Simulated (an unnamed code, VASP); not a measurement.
# One calculation of EuFe3, two programs

```xyz
4
Lattice="3.9628 0.0000 0.0000 0.0000 3.9628 0.0000 0.0000 0.0000 3.9628" Properties=species:S:1:pos:R:3 pbc="T T T"
Eu    0.0000    0.0000    0.0000
Fe    0.0000    1.9814    1.9814
Fe    1.9814    1.9814    0.0000
Fe    1.9814    0.0000    1.9814
```

Alike in both runs: task single point; functional PBE; k mesh 8 × 8 × 8; occupations gaussian, width 0.05 eV; collinear spin.

|  | VASP | unnamed code |
| --- | --- | --- |
| version | VASP 6.6.1 | unnamed code |
| potentials or method | VASP PAW PBE potentials, release 64 (Eu, Fe) | scalar-relativistic, plane waves, PAW |
| plane-wave cutoff (eV) | 520 | 420 |
| valence electrons in the cell | 41 | 65 |

```tsv
	VASP	unnamed code	unnamed code less VASP
gap on the k mesh at the Fermi level (eV)	none	none	-
pressure (GPa)	0.0	0.0	+0.03
net moment per atom (μB)	0.08	0.09	+0.016
size of the moment on the site where the two differ most (μB)	2.42	2.46	+0.043
```

Site moments also hang on the region over which each program counts them. A gap of «none» marks a metal or a gap that the smearing closes. VASP's potentials hold 41 valence electrons a cell and the unnamed code's 65, so a difference there can come from the potentials and not from the codes.

Spin-orbit coupling is off throughout.

Time and hardware:

|  | VASP | unnamed code |
| --- | --- | --- |
| wall time | not given | 15 s |
| run on | 1 core | 2 threads |
| processor | Intel Xeon Platinum 8259CL (Skylake/Cascade Lake) | Arm Neoverse V2 |
| launch command | `mpirun -np 1 vasp_std > vasp.out` | `dft run input.yaml --threads 2 --pin off --max-ram 2662MiB --backend cpu --events-out ev --progress --plain --runs-dir out` |

Each time is that of a single run on a host shared with other jobs, which can slow it. A time includes anything else that the run computed. The unnamed code was a development build. These times show the scale of the cost.
